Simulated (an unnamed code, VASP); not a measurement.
Two plane-wave programs on Ti

```
CELL_PARAMETERS angstrom
2.95000 0.00000 0.00000
-1.47500 2.55477 0.00000
0.00000 0.00000 4.68600
ATOMIC_POSITIONS crystal
Ti 0.33333 0.66667 0.25000
Ti 0.66667 0.33333 0.75000
```

Alike in both runs: task electric field gradients; functional PBE; k mesh 18 × 18 × 10; occupations fermi-dirac, width 0.05 eV; no spin polarisation.

```csv
,VASP,unnamed code
version,VASP 6.6.1,unnamed code
potentials or method,"VASP PAW PBE potentials, release 64 (Ti_sv)","plane-wave PAW, scalar-relativistic"
plane-wave cutoff (eV),400,420
valence electrons in the cell,24,24
```

The unnamed code gave:

| Item | Value |
| --- | --- |
| pressure (GPa) | -1.7 |
| traceless stress, the component that is largest in VASP (GPa) | -0.32 |
| size of Vzz on the site where it differs most (V/Å²) | 18.6 |

Problem. Estimate VASP's values.

Solution. Pressure (GPa): -2.6; traceless stress, the component that is largest in VASP (GPa): -0.31; size of Vzz on the site where it differs most (V/Å²): 16.8.

The functional is the same, so the differences come from potentials, cutoffs and numerics. The unnamed code's warnings: stress scf threshold loose.

Cost of the runs:

- unnamed code: 3.6 s of wall time on 1 thread of an AMD EPYC 9R45 (Zen 5), started by `dft run input.yaml --threads 1 --pin off --max-ram 3072MiB --backend cpu --events-out ev --progress --plain --runs-dir out`.

Each time is that of a single run on a shared host, so it is rough. A run may also have computed things that aren't shown. The unnamed code was a development build. These times show the scale of the cost.
